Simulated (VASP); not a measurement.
A run of VASP 6.6.1 is set up as follows.

Contents of INCAR:

```
ALGO = Normal ; EDIFF = 1E-6
ENCUT = 600 ; GGA = PS
GGA_COMPAT = F ; ISIF = 2
ISMEAR = 0 ; LASPH = T
LCHARG = T ; LELF = T
LREAL = F ; LVHAR = T
LWAVE = F ; NBANDS = 46
NELM = 120 ; PREC = Accurate
SIGMA = 0.1
```

File KPOINTS:

```
k-points
0
Gamma
  6 4 4
```

POSCAR

```
ZnO
1.0
    3.2429241222      0.0000000000      0.0000000000
    0.0000000000      5.1928495591      0.0000000000
    0.0000000000      0.0000000000      5.5997565155
Zn O
4 4
Direct
    0.5000000000      0.0000000000      0.0000000000
    1.0000000000      0.5000000000      0.1666653000
    1.0000000000      0.0000000000      0.4999960000
    0.5000000000      0.5000000000      0.6666614000
    0.5000000000      0.6230000000      0.0000000000
    1.0000000000      0.1230000000      0.1666653000
    1.0000000000      0.6230000000      0.4999960000
    0.5000000000      0.1230000000      0.6666614000
```

Potentials or basis: VASP PAW PBE potentials, release 64 (Zn, O).

Command:

```console
$ cat potpaw_PBE.64/Zn/POTCAR potpaw_PBE.64/O/POTCAR > POTCAR
$ mpirun -np 1 vasp_std > vasp.out
```

(1) Predict the largest force.

(2) Estimate the pressure.

(3) Estimate the band gap on the k mesh.

Answers

(1) 0.137 eV/Å.

(2) 0.7 GPa.

(3) 0.69 eV.

Caveat: semilocal functionals underestimate gaps, and a narrow one can read as zero; the PAW data sets were made with another functional, which shifts forces and pressure a little.

Run time: the PBEsol single point behind this (8 atoms in its input) took 5.1 min on one MPI rank of virtual AMD Turin. The host was shared with other jobs, which can slow a run.
